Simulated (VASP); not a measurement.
# Te3MoPt: single point with PBE

Te3MoPt:

```
Te Mo Pt
1.0
     5.19401    0.00000    0.00000
     0.00000    5.19401    0.00000
     0.00000    0.00000    5.19401
Te Mo Pt
3 1 1
Cartesian
  0.0000 2.5970 2.5970
  2.5970 0.0000 2.5970
  2.5970 2.5970 0.0000
  0.0000 0.0000 0.0000
  2.5970 2.5970 2.5970
```

The cell was generated, and may not be a known phase.

| Property | Result |
| --- | --- |
| Program | VASP 6.6.1 |
| Task | single point |
| Functional | PBE |
| Potentials or basis | VASP PAW PBE potentials, release 64 (Te, Mo_sv, Pt) |
| Cutoff | 500 eV |
| k mesh | 4 × 4 × 4 |
| Occupations | gaussian, width 0.1 eV |
| Spin | collinear spin |
| Starting moments | [0.0, 0.0, 0.0, 1.0, 0.0] μB |
| Dipole correction | no |
| Further INCAR settings | ALGO = Normal; EDIFF = 1e-06; NBANDS = 33 |

```
Pressure                                              : 3.7 GPa
Net moment                                            : 2.88 μB per cell
Site moments                                          : Te -0.22; Mo +3.35; Pt -0.08 μB
Valence electrons inside the program's atomic spheres : Te 3.34; Mo 11.93; Pt 9.65
```

Levels at points of the mesh, in eV from the Fermi level:
Spin up:
```csv
k point,band 20,band 21,band 22,band 23,band 24,band 25
"(0.00, 0.00, 0.00)",-1.27,-1.27,-0.89,-0.89,-0.89,-0.16
"(0.50, 0.00, 0.00)",-1.24,-0.99,-0.61,-0.61,0.20,0.53
"(0.50, 0.50, 0.00)",-1.36,-1.15,-0.97,0.68,0.68,1.35
"(0.50, 0.50, 0.50)",-1.17,-1.17,-0.97,1.04,1.04,1.04
```
Spin down:
| k point | band 15 | band 16 | band 17 | band 18 | band 19 | band 20 | band 21 | band 22 | band 23 | band 24 |
| --- | --- | --- | --- | --- | --- | --- | --- | --- | --- | --- |
| (0.00, 0.00, 0.00) | -2.51 | -1.23 | -1.23 | -1.23 | -0.67 | -0.29 | -0.29 | -0.29 | 0.96 | 0.96 |
| (0.50, 0.00, 0.00) | -2.44 | -2.28 | -1.05 | -0.82 | -0.82 | -0.77 | -0.77 | 1.01 | 1.33 | 2.08 |
| (0.50, 0.50, 0.00) | -2.32 | -2.09 | -1.82 | -1.04 | -1.04 | 0.23 | 1.23 | 1.35 | 2.11 | 2.20 |
| (0.50, 0.50, 0.50) | -1.78 | -1.78 | 0.33 | 0.67 | 0.67 | 0.67 | 1.27 | 1.27 | 1.27 | 1.47 |

Run time: 100 s on 1 thread of Intel(R) Xeon(R) Platinum 8375C CPU @ 2.90GHz (Ice Lake) (shared host), peak memory 0.32 GiB.

Caveat: the cell stands under pressure; spin-orbit coupling is left out, which moves the levels of the heavy elements.
